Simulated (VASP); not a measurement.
A run of VASP 6.6.1:

Contents of INCAR:

```
ALGO = Normal
EDIFF = 1E-7
ENCUT = 520
GGA = PS
ISIF = 2
ISMEAR = 0
LASPH = T
LCHARG = F
LREAL = F
LWAVE = F
NBANDS = 20
NELM = 100
PREC = Accurate
SIGMA = 0.15
```

The input KPOINTS:

```
k-points
0
Gamma
  14 14 14
```

File POSCAR:

```
ThGe
1.0
    0.0000000000      3.0065623140      3.0065623140
    3.0065623140      0.0000000000      3.0065623140
    3.0065623140      3.0065623140      0.0000000000
Th Ge
1 1
Direct
    0.4946071661      0.5053928339      0.5053928339
    0.0172289793     -0.0172289793     -0.0172289793
```

Potentials or basis: VASP PAW PBE potentials, release 64 (Th, Ge_d).

Run with:

```bash
$ cat potpaw_PBE.64/Th/POTCAR potpaw_PBE.64/Ge_d/POTCAR > POTCAR
$ mpirun -np 1 vasp_std > vasp.out
```

Hardware: 1 thread of AMD EPYC 9R14 (Zen 4), on a shared host.

Problem. How long does it take, and how much memory?

Solution. It took 3 min on 1 thread of AMD EPYC 9R14 (Zen 4) (shared host), peak memory 0.4 GiB. Counts: scf iterations 15, k points 244.
